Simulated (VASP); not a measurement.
A run of VASP 6.6.1 is set up as follows.

INCAR

```
ALGO = Normal
EDIFF = 1E-6
ENCUT = 520
GGA = PE
GGA_COMPAT = False
ISIF = 2
ISMEAR = -1
LASPH = True
LCHARG = False
LREAL = Auto
LWAVE = False
NBANDS = 88
NELECT = 130.0
NELM = 120
PREC = Accurate
SIGMA = 0.01
```

File KPOINTS:

```
k-points
0
Gamma
  1 1 1
```

The input POSCAR:

```
AlSi16C16
1.0
    6.1879230300      0.0000000600      0.0000000000
   -3.0939615600      5.3588985100      0.0000000000
    0.0000000000      0.0000000000     10.1287833600
Si C Al
16 16 1
Direct
    0.3327963069      0.1663145847      0.9528008110
    0.1652217220      0.3338533071      0.4351478202
    0.0186385616      0.0092505948      0.6774296336
    0.0061226886      0.0029715061      0.1895813082
    0.3247549753      0.6622971071      0.9552242018
    0.1652249679      0.8312114853      0.4351492024
   -0.0005786885      0.4996416698      0.6865934193
   -0.0005367310      0.4996480144      0.1992701323
    0.8367997971      0.1743175296      0.9552087014
    0.6678638845      0.3338497560      0.4351498935
    0.4898272680      0.0092517092      0.6774267704
    0.4961610081      0.0029532133      0.1895850599
    0.8367891796      0.6623278913      0.9552006057
    0.6661116459      0.8329743420      0.4335447648
    0.4898205115      0.4804311867      0.6774252895
    0.4961534525      0.4930236998      0.1895821968
    0.3327659801      0.1663117856      0.7470278247
    0.1650712529      0.3340484965      0.2507785891
    0.0004551155      0.0001464853      0.4961056843
    0.0001598025     -0.0000003732      0.0012045869
    0.3365920776      0.6682283632      0.7508501989
    0.1650791672      0.8308539491      0.2507798725
   -0.0005625097      0.4996407368      0.4999356606
   -0.0005605570      0.4996433493      0.0092216406
    0.8308533370      0.1624705056      0.7508501001
    0.6682485113      0.3340356151      0.2507798725
    0.4989300737      0.0001457333      0.4961047957
    0.4991128880     -0.0000177331      0.0011951090
    0.8308454009      0.6682453388      0.7508497052
    0.6661466495      0.8329842321      0.2463371869
    0.4989311601      0.4986224249      0.4961018339
    0.4991044947      0.4989603675      0.0011963925
   -0.3339281414     -0.1670255517      0.8210396752
```

Potentials or basis: VASP PAW PBE potentials, release 64 (Si, C, Al).

Run with:

```sh
$ cat potpaw_PBE.64/Si/POTCAR potpaw_PBE.64/C/POTCAR potpaw_PBE.64/Al/POTCAR > POTCAR
$ mpirun -np 1 vasp_gam > vasp.out
```

(1) Predict the largest force.

Results:

(1) 0.022 eV/Å.

Caveat: the k points lie up to 1.17 Å⁻¹ apart, too coarse for converged energies, forces and pressures; the cell carries a net charge on a neutralising background, which shifts energy and pressure.

Timing: the PBE single point behind this (33 atoms in its input) took 2.9 min of wall time on one MPI rank of Intel Xeon 8259CL. The host was shared with other jobs, which can slow a run.
